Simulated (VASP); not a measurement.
# ZnSe in VASP: a series of runs

Runs on ZnSe. Level: PBE+D3(BJ). Tasks: single point.

Program: VASP 6.6.1. These are calculated values, not measurements. Logs are shortened: lines on timing, memory, paths and dates and some standing lists are left out, and cuts for length are marked.

**1. The cell of the first run**

The cell holds a slab with vacuum, 4 atoms: a = 4.065 Å, b = 4.065 Å, c = 18.012 Å, α = 90.00°, β = 90.00°, γ = 120.00°.

**2. Single point, PBE+D3(BJ) (layers slid over each other)**

File INCAR:

```
SYSTEM = ZnSe
ALGO = Normal
DIPOL = 0.5 0.5 0.371
EDIFF = 1E-6
ENCUT = 400
GGA = PE
GGA_COMPAT = .FALSE.
IDIPOL = 3
ISIF = 2
ISMEAR = 0
IVDW = 12
LASPH = .TRUE.
LCHARG = .TRUE.
LDIPOL = .TRUE.
LELF = .TRUE.
LREAL = .FALSE.
LVACPOTAV = .TRUE.
LVHAR = .TRUE.
LWAVE = .FALSE.
NBANDS = 26
NELM = 120
NELMDL = -8
PREC = Accurate
SIGMA = 0.05
```

File KPOINTS:

```
k-points
0
G
  9 9 1
  0 0 0
```

File POSCAR:

```
ZnSe
1.0
    4.0653987105      0.0000000000      0.0000000000
   -2.0326993553      3.5207385598      0.0000000000
    0.0000000000      0.0000000000     18.0124956059
Zn Se
2 2
Direct
    0.3333333333      0.6666666667      0.2640526836
    1.3333333333     -0.3333333333      0.4931296473
    0.6666666667      0.3333333333      0.2498265703
    1.0000000000      0.0000000000      0.4789035341
```

Potentials or basis: VASP PAW PBE potentials, release 64 (Zn, Se).

Run with:

```console
> cat potpaw_PBE.64/Zn/POTCAR potpaw_PBE.64/Se/POTCAR > POTCAR
> mpirun -np 1 vasp_std > vasp.out
```

OUTCAR:

```text
SYSTEM = ZnSe
   EDIFF = 1E-6
   ENCUT = 400
   GGA = PE
   ISIF = 2
   ISMEAR = 0
   IVDW = 12
   LASPH = .TRUE.
   LREAL = .FALSE.
   NELM = 120
   NELMDL = -8
   PREC = Accurate
 IVDW          = 12

 ion  position               nearest neighbor table
   1  0.333  0.667  0.264-   3 2.36   3 2.36   3 2.36
   2  0.333  0.667  0.493-   4 2.36   4 2.36   4 2.36
   3  0.667  0.333  0.250-   1 2.36   1 2.36   1 2.36
   4  0.000  0.000  0.479-   2 2.36   2 2.36   2 2.36

  LATTYP: Found a hexagonal cell.
 ALAT       =     4.0653987105
 C/A-ratio  =     4.4306836521

  Lattice vectors:

 A1 = (   4.0653987105,   0.0000000000,   0.0000000000)
 A2 = (  -2.0326993553,   3.5207385598,   0.0000000000)
 A3 = (   0.0000000000,   0.0000000000,  18.0124956059)

Analysis of symmetry for initial positions (statically):
=====================================================================
 Subroutine PRICEL returns:
 Original cell was already a primitive cell.

 Routine SETGRP: Setting up the symmetry group for a
 hexagonal supercell.

 Subroutine GETGRP returns: Found  6 space group operations
 (whereof  6 operations were pure point group operations)
 out of a pool of 24 trial point group operations.

The static configuration has the point symmetry C_3v.

Analysis of symmetry for dynamics (positions and initial velocities):
=====================================================================
 Subroutine PRICEL returns:
 Original cell was already a primitive cell.

 Routine SETGRP: Setting up the symmetry group for a
 hexagonal supercell.

 Subroutine GETGRP returns: Found  6 space group operations
 (whereof  6 operations were pure point group operations)
 out of a pool of 24 trial point group operations.

The dynamic configuration has the point symmetry C_3v.

 Subroutine INISYM returns: Found  6 space group operations
 (whereof  6 operations are pure point group operations),
 and found     1 'primitive' translations

----------------------------------------------------------------------------------------

                                     Primitive cell

  volume of cell :     257.8166

  direct lattice vectors                    reciprocal lattice vectors
     4.065398711  0.000000000  0.000000000     0.245978334  0.142015657  0.000000000
    -2.032699355  3.520738560  0.000000000     0.000000000  0.284031314  0.000000000
     0.000000000  0.000000000 18.012495606     0.000000000  0.000000000  0.055517016

  length of vectors
     4.065398711  4.065398711 18.012495606     0.284031314  0.284031314  0.055517016

  position of ions in fractional coordinates (direct lattice)
     0.333333333  0.666666667  0.264052684
     0.333333333  0.666666667  0.493129647
     0.666666667  0.333333333  0.249826570
     0.000000000  0.000000000  0.478903534

  ion indices of the primitive-cell ions
   primitive index   ion index
                 1           1
                 2           2
                 3           3
                 4           4

----------------------------------------------------------------------------------------

 KPOINTS: k-points

Automatic generation of k-mesh.
 Grid dimensions read from file:
 generate k-points for:    9    9    1

 Generating k-lattice:

  Cartesian coordinates                     Fractional coordinates (reciprocal lattice)
     0.027330926  0.015779517  0.000000000     0.111111111  0.000000000  0.000000000
     0.000000000  0.031559035  0.000000000     0.000000000  0.111111111  0.000000000
     0.000000000  0.000000000  0.055517016     0.000000000  0.000000000  1.000000000

  Length of vectors
     0.031559035  0.031559035  0.055517016

  Shift w.r.t. Gamma in fractional coordinates (k-lattice)
     0.000000000  0.000000000  0.000000000

 Subroutine IBZKPT returns following result:
 ===========================================

 Found     12 irreducible k-points:

 Following reciprocal coordinates:
            Coordinates               Weight
  0.000000  0.000000  0.000000      1.000000
  0.111111 -0.000000  0.000000      6.000000
  0.222222  0.000000  0.000000      6.000000
  0.333333 -0.000000  0.000000      6.000000
  0.444444  0.000000  0.000000      6.000000
  0.111111  0.111111  0.000000      6.000000
  0.222222  0.111111  0.000000     12.000000
  0.333333  0.111111  0.000000     12.000000
  0.444444  0.111111  0.000000      6.000000
  0.222222  0.222222  0.000000      6.000000
  0.333333  0.222222  0.000000     12.000000
  0.333333  0.333333  0.000000      2.000000
   k-points           NKPTS =     12   k-points in BZ     NKDIM =     12   number of bands    NBANDS=     26
   number of dos      NEDOS =    301   number of ions     NIONS =      4
   total plane-waves  NPLWV =  94080
   dimension x,y,z NGX =    28 NGY =   28 NGZ =  120
   dimension x,y,z NGXF=    56 NGYF=   56 NGZF=  240
   ions per type =               2   2
   NGX,Y,Z   is equivalent  to a cutoff of  11.45, 11.45, 11.08 a.u.
   NGXF,Y,Z  is equivalent  to a cutoff of  22.90, 22.90, 22.15 a.u.
 SYSTEM =  ZnSe
   PREC   = accura    normal or accurate (medium, high low for compatibility)
   ISTART =      0    job   : 0-new  1-cont  2-samecut
   ICHARG =      2    charge: 1-file 2-atom 10-const
   ISPIN  =      1    spin polarized calculation?
   LNONCOLLINEAR =      F non collinear calculations
   LSORBIT =      F    spin-orbit coupling
   LASPH  =      T    aspherical Exc in radial PAW
   ENCUT  =  400.0 eV  29.40 Ry    5.42 a.u.   6.63  6.63 29.37*2*pi/ulx,y,z
   NELM   =    120;   NELMIN=  2; NELMDL= -8     # of ELM steps
   EDIFF  = 0.1E-05   stopping-criterion for ELM
   LREAL  =      F    real-space projection
   EDIFFG = 0.1E-04   stopping-criterion for IOM
   NSW    =      0    number of steps for IOM
   IBRION =     -1    ionic relax: 0-MD 1-quasi-New 2-CG
   NFREE  =      0    steps in history (QN), initial steepest desc. (CG)
   ISIF   =      2    stress and relaxation
   ISYM   =      2    0-nonsym 1-usesym 2-fastsym
   POTIM  = 0.5000    time-step for ionic-motion
   TEBEG  =    0.0;   TEEND  =   0.0 temperature during run
   PSTRESS=    0.0 pullay stress
   NELECT =      36.0000    total number of electrons
   NUPDOWN=      -1.0000    fix difference up-down
   EMIN   =  10.00;   EMAX   =-10.00  energy-range for DOS
   EFERMI =   0.00;   METHOD = LEGACY
   ISMEAR =     0;   SIGMA  =   0.05  broadening in eV -4-tet -1-fermi 0-gaus
   EFERMI_NEDOS =   21; number of points for ismear=-14 and -15
   IALGO  =     38    algorithm
   IMIX   =      4    mixing-type and parameters
     AMIX     =   0.40;   BMIX     =  1.00
     AMIX_MAG =   1.60;   BMIX_MAG =  1.00
  volume/ion in A,a.u.               =      64.45       434.96
  Fermi-wavevector in a.u.,A,eV,Ry     =   0.849321  1.604985  9.814519  0.721347
  Thomas-Fermi vector in A             =   1.965124
   LORBIT       =      0    0 simple, 1 ext, 2 COOP (PROOUT), +10 PAW based schemes
   GGA     = PE    functional components
   LHFCALC =     F    Hartree Fock is set to
   AEXX    =    0.0000 exact exchange contribution
   IVDW    =    12    specifies the selected vdW correction
   LEPSILON=     F    determine dielectric tensor
   LRPA    =     F    only Hartree local field effects (RPA)
 non-spin polarized calculation
 Gauss-broadening in eV      SIGMA  =   0.05
  energy-cutoff  :      400.00
  volume of cell :      257.82
 maximum number of plane-waves:      4763
 NGX is ok and might be reduce to    28
   NGX = 13   NGY = 13   NGZ = 59

 number of electron      35.9999995 magnetization

 dipolmoment           0.000000      0.000000     -0.084441 electrons x Angstroem

 Free energy of the ion-electron system (eV)
  ---------------------------------------------------
  ext. energy  EPLUGINS =         0.00000000
  ---------------------------------------------------
  free energy    TOTEN  =       -11.08351303 eV

  energy without entropy =      -11.08351303  energy(sigma->0) =      -11.08351303

 E-fermi :  -2.9390     XC(G=0):  -4.1266

 val. band max:       -3.1750240291   @ k =   0.0000   0.0000   0.0000
 cond. band min:      -1.8620773258   @ k =   0.0000   0.0000   0.0000
 fundamental gap:      1.3129467032
 Fermi energy:        -2.9390290146

 k-point     1 :       0.0000    0.0000    0.0000
  band No.  band energies     occupation
      1     -15.9382      2.00000
      2     -15.3995      2.00000
      3     -10.0392      2.00000
      4     -10.0392      2.00000
      5      -9.6021      2.00000
      6      -9.6021      2.00000
[... 18 lines left out ...]
     25       2.9389      0.00000
     26       3.2053      0.00000

 k-point     2 :       0.1111   -0.0000    0.0000
  band No.  band energies     occupation
      1     -15.8764      2.00000
      2     -15.3379      2.00000
      3     -10.0372      2.00000
      4     -10.0129      2.00000
      5      -9.6167      2.00000
      6      -9.6031      2.00000
[... 18 lines left out ...]
     25       3.0597      0.00000
     26       3.3990      0.00000

 k-point     3 :       0.2222    0.0000    0.0000
  band No.  band energies     occupation
      1     -15.7120      2.00000
      2     -15.1744      2.00000
      3     -10.0173      2.00000
      4      -9.9435      2.00000
      5      -9.6481      2.00000
      6      -9.6055      2.00000
[... 18 lines left out ...]
     25       3.2856      0.00000
     26       3.9612      0.00000

 k-point     4 :       0.3333   -0.0000    0.0000
  band No.  band energies     occupation
      1     -15.5093      2.00000
      2     -14.9728      2.00000
      3      -9.9542      2.00000
      4      -9.8594      2.00000
      5      -9.6775      2.00000
      6      -9.6070      2.00000
[... 18 lines left out ...]
     25       4.1052      0.00000
     26       4.7292      0.00000
[... 148 lines left out ...]
      1     -15.4167      2.00000
      2     -14.8807      2.00000
      3      -9.9385      2.00000
      4      -9.7961      2.00000
      5      -9.6843      2.00000
      6      -9.6150      2.00000
[... 18 lines left out ...]
     25       3.7113      0.00000
     26       4.3815      0.00000

 k-point    11 :       0.3333    0.2222    0.0000
  band No.  band energies     occupation
      1     -15.3056      2.00000
      2     -14.7702      2.00000
      3      -9.8778      2.00000
      4      -9.7554      2.00000
      5      -9.6912      2.00000
      6      -9.6230      2.00000
[... 18 lines left out ...]
     25       4.3916      0.00000
     26       4.7227      0.00000

 k-point    12 :       0.3333    0.3333    0.0000
  band No.  band energies     occupation
      1     -15.2671      2.00000
      2     -14.7318      2.00000
      3      -9.8552      2.00000
      4      -9.7494      2.00000
      5      -9.6918      2.00000
      6      -9.6319      2.00000
[... 18 lines left out ...]
     25       4.6548      0.00000
     26       4.8882      0.00000

------------------------ aborting loop because EDIFF is reached ----------------------------------------

 Edisp (eV)   -0.73217

 E8    (eV) :    -0.3145

  FORCE on cell =-STRESS in cart. coord.  units (eV):
  Direction    XX          YY          ZZ          XY          YZ          ZX
  --------------------------------------------------------------------------------------
  -------------------------------------------------------------------------------------
  Total      -0.11113    -0.11113    -0.55363     0.00000    -0.00000     0.00000
  in kB      -0.69061    -0.69061    -3.44049     0.00000    -0.00000     0.00000
  external pressure =       -1.61 kB  Pullay stress =        0.00 kB

 VOLUME and BASIS-vectors are now :
 -----------------------------------------------------------------------------
  energy-cutoff  :      400.00
  volume of cell :      257.82
      direct lattice vectors                 reciprocal lattice vectors
     4.065398711  0.000000000  0.000000000     0.245978334  0.142015657  0.000000000
    -2.032699355  3.520738560  0.000000000     0.000000000  0.284031314  0.000000000
     0.000000000  0.000000000 18.012495606     0.000000000  0.000000000  0.055517016

 POSITION                                       TOTAL-FORCE (eV/Angst)
 -----------------------------------------------------------------------------------
     -0.00000      2.34716      4.75625         0.000000      0.000000      0.061846
     -0.00000      2.34716      8.88250        -0.000000     -0.000000     -0.024319
      2.03270      1.17358      4.50000         0.000000      0.000000      0.039836
      0.00000      0.00000      8.62625         0.000000      0.000000     -0.077363
 -----------------------------------------------------------------------------------
    total drift:                               -0.000016      0.000007      0.002164

  FREE ENERGIE OF THE ION-ELECTRON SYSTEM (eV)
  ---------------------------------------------------
  free  energy   TOTEN  =       -11.8156875692 eV

  energy  without entropy=      -11.8156875692  energy(sigma->0) =      -11.81568757

 vacuum level on the upper side and lower side of the slab         1.929         2.997
```

Run time: 73 s. Hardware: 1 thread of Intel Xeon Platinum 8559C (Emerald Rapids), shared host; peak memory 0.32 GiB.

Results:

* Free energy: -11.8157 eV
* Largest force: 0.077 eV/Å
* Band gap on the k mesh: 1.31 eV
* Dispersion energy per atom: -0.183 eV

Forces on the atoms (eV/Å):
```
Zn   0.000  0.000  0.062
Zn   0.000  0.000 -0.024
Se   0.000  0.000  0.040
Se   0.000  0.000 -0.077
```

Caveat: the cell differs from its parent crystal (layers slid over each other).

(Continued in part 2 of 2.)
